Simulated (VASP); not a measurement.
Runs of VASP 6.6.1 on ZnO2. The structure is that of space group R-3 (No. 148), or close to it. The cells are those of the table. 

```csv
cell,gap on the mesh (eV),pressure (GPa),largest force (eV/Å)
"a = 4.794 Å, angles 92.7°, 12 atoms",1.98,10.8,2.91
"a = 4.812 Å, angles 84.2°, 12 atoms",(c),11.6,1.93
"a = 4.811 Å, angles 95.3°, 12 atoms",1.42,(b),6.24
"a = 4.823 Å, angles 96.5°, 12 atoms",1.10,12.6,8.29
"a = 4.982 Å, angles 94.0°, 12 atoms",1.40,-7.9,2.65
"a = 4.802 Å, angles 85.7°, 12 atoms",0.77,(a),1.59
```

Alike in all rows: task single point; level PBEsol; potentials or basis VASP PAW PBE potentials, release 64 (Zn, O); no spin polarisation; k mesh 6 × 6 × 6; cutoff (eV) 600; smearing gaussian 0.05 eV.

Task: Fill in the values left out.

Result: (a) 11.1; (b) 11.8; (c) 0.18.

Caveats: the PAW data sets were made with another functional, which shifts forces and pressure a little; the cell stands under pressure (at least some runs); the cell stands under tension (at least some runs).

A k mesh can miss the band edges.

Cost: 6 timed runs behind this (PBEsol single point; inputs of 12 atoms) needed 3.9 to 7.7 min of wall time each (median 6.1 min), on one MPI rank of virtual AMD Turin. Launch command: `mpirun -np 1 vasp_std > vasp.out`. The hosts were shared, so the times are rough.
